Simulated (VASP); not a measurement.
## MgH16Cl2O8: single point with PBE+D3(BJ)

System: MgH16Cl2O8.

```
CELL_PARAMETERS angstrom
6.73866 0.00000 0.00000
0.00000 6.73866 0.00000
0.00000 0.00000 6.73866
ATOMIC_POSITIONS crystal
O 0.45631 0.52291 0.98634
O 0.35934 0.69727 0.32870
O 0.59904 0.19591 0.76113
O 0.69380 0.39036 0.30500
O 0.10999 0.57651 0.86185
O 0.25002 0.95526 0.73274
O 0.79502 0.73440 0.08705
O 0.94722 0.11036 0.04959
H 0.39043 0.69763 0.88075
H 0.40708 0.37914 0.00542
H 0.52068 0.83442 0.40840
H 0.03340 0.93910 0.58360
H 0.55429 0.00499 0.80696
H 0.50749 0.19416 0.67047
H 0.99649 0.61845 0.28044
H 0.04576 0.30981 0.25159
H 0.23638 0.78867 0.78336
H 0.90145 0.38754 0.58348
H 0.17493 0.94159 0.55550
H 0.58945 0.88775 0.63284
H 0.74371 0.92662 0.17647
H 0.87504 0.66532 0.98488
H 0.10406 0.18153 0.26679
H 0.09965 0.64925 0.00637
Mg 0.57747 0.62400 0.20528
Cl 0.07626 0.25790 0.47370
Cl 0.45784 0.95723 0.16223
```

```json
{"Program": "VASP 6.6.1", "Task": "single point", "Functional": "PBE", "Dispersion": "D3(BJ)", "Potentials or basis": "VASP PAW PBE potentials, release 64 (O, H, Mg, Cl)", "Cutoff": "520 eV", "k mesh": "1 × 1 × 1", "Occupations": "fermi-dirac, width 0.02 eV", "Spin": "no spin polarisation", "Dipole correction": "no", "Further INCAR settings": "ALGO = Normal; EDIFF = 1e-06; NBANDS = 59"}
```

```
Pressure                   : -2.5 GPa
Largest force              : 9.096 eV/Å
Dispersion energy per atom : -0.062 eV
```

Forces on the atoms (eV/Å):
```
O   -0.527  0.431 -2.429
O   -1.556  1.915  3.824
O    4.814 -4.065  6.560
O    1.480 -0.622  1.313
O   -0.101  2.583  2.472
O   -0.739 -2.598 -1.414
O    1.302  1.814  1.629
O    1.091  1.170  2.903
H    0.217 -4.329  1.627
H   -0.090  2.282 -1.543
H   -2.096 -0.963  0.847
H   -0.029 -0.260  0.403
H    1.272  3.646 -1.336
H   -5.579  0.398 -5.798
H   -1.077  0.021 -0.534
H   -1.416  0.373 -1.909
H   -1.138  1.684 -0.816
H    0.401 -0.757 -1.062
H    0.917 -0.586  1.913
H   -0.231  0.190 -0.190
H    1.440 -0.772 -2.466
H    0.305  0.605 -0.709
H   -1.021 -2.307 -3.757
H    0.563 -1.656 -2.886
Mg   2.066 -2.568 -0.197
Cl  -0.699  2.163  3.942
Cl   0.432  2.209 -0.387
```

Stress tensor (GPa, compression positive):
```
-0.37 -3.12 -1.19
-3.12 -6.16 -1.28
-1.19 -1.28 -0.96
```

Levels at points of the mesh, in eV from the Fermi level:
```
           k point  band 38  band 39  band 40  band 41  band 42  band 43
(0.00, 0.00, 0.00)    -0.21    -0.10    -0.02     0.02     0.05     0.62
```

Run time: 64 s on 1 thread of Intel Xeon 8481C, on a shared host, peak memory 0.34 GiB.

Caveat: the k points lie up to 0.93 Å⁻¹ apart, too coarse for converged energies, forces and pressures.
